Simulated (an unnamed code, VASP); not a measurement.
**Two plane-wave programs on Cd4SeS3**

Contents of INCAR:

```
PREC = Accurate ; ENCUT = 520
EDIFF = 1E-6 ; ISMEAR = 0
SIGMA = 0.1 ; LREAL = False
LASPH = True ; NELM = 80
ALGO = Normal ; ISIF = 2
LWAVE = False ; LCHARG = False
GGA = PE ; NBANDS = 46
```

File KPOINTS:

```
regular mesh
0
Gamma
  4 4 4
```

The input POSCAR:

```
Cd4SeS3
1.0
   -2.8998242300      2.8998242300      5.7996484700
    2.8998242300     -2.8998242300      5.7996484700
    2.8998242300      2.8998242300     -5.7996484700
Cd Se S
4 1 3
Direct
    0.8750000000      0.3750000000      0.0000000000
    0.3750000000      0.8750000000      0.0000000000
    0.1250000000      0.1250000000      0.5000000000
    0.6250000000      0.6250000000      0.5000000000
    0.5000000000      0.5000000000      0.0000000000
    0.7500000000      0.2500000000      0.5000000000
    0.2500000000      0.7500000000      0.5000000000
    0.0000000000      0.0000000000      0.0000000000
```

Input for the unnamed code:

```yaml
crystal:
  lattice:
    - [-2.89982423, 2.89982423, 5.79964847]
    - [2.89982423, -2.89982423, 5.79964847]
    - [2.89982423, 2.89982423, -5.79964847]
  atoms:
    - { symbol: Cd, position: [0.875, 0.375, 0.0] }
    - { symbol: Cd, position: [0.375, 0.875, 0.0] }
    - { symbol: Cd, position: [0.125, 0.125, 0.5] }
    - { symbol: Cd, position: [0.625, 0.625, 0.5] }
    - { symbol: Se, position: [0.5, 0.5, 0.0] }
    - { symbol: S, position: [0.75, 0.25, 0.5] }
    - { symbol: S, position: [0.25, 0.75, 0.5] }
    - { symbol: S, position: [0.0, 0.0, 0.0] }
basis:
  ecutwfc: 420
kpoints:
  mp_grid: { grid: [4, 4, 4] }
hamiltonian:
  xc: pbe
scf:
  occupations: { method: gaussian, width: 0.1 }
  lower_state_search: "off"
output:
  forces: true
  stress: true
  eigenvalues: true
```

Alike in both runs: task single point; functional PBE; k mesh 4 × 4 × 4; occupations gaussian, width 0.1 eV; no spin polarisation.

|  | VASP | unnamed code |
| --- | --- | --- |
| version | VASP 6.6.1 | unnamed code |
| potentials or method | VASP PAW PBE potentials, release 64 (Cd, Se, S) | scalar-relativistic, plane waves, PAW |
| plane-wave cutoff (eV) | 520 | 420 |
| valence electrons in the cell | 72 | 114 |

|  | VASP | unnamed code | unnamed code less VASP |
| --- | --- | --- | --- |
| gap on the k mesh at the Fermi level (eV) | 1.12 | 1.11 | -0.006 |
| least direct gap on the mesh (eV) | 1.12 | 1.11 | -0.006 |
| pressure (GPa) | 6.9 | 6.5 | -0.43 |
| rms of the force components (eV/Å) | 0.293 | 0.286 | -0.0065 |

Atom by atom the forces differ by 0.007 eV/Å (rms over components). VASP's potentials hold 72 valence electrons a cell and the unnamed code's 114, so a difference there can come from the potentials and not from the codes.

Time and hardware:

|  | unnamed code | VASP |
| --- | --- | --- |
| wall time | 11 s | not given |
| run on | 1 thread | 1 core |
| processor | Intel Xeon Platinum 8488C (Sapphire Rapids) | Intel Xeon Platinum 8488C (Sapphire Rapids) |
| launch command | `dft run input.yaml --threads 1 --pin off --max-ram 2560MiB --backend cpu --events-out ev --progress --plain --runs-dir out` | `mpirun -np 1 vasp_std > vasp.out` |

Each run was timed once on a host shared with other jobs, which can slow it. A run may also have computed things that aren't shown. The unnamed code was a development build. These times show the scale of the cost.
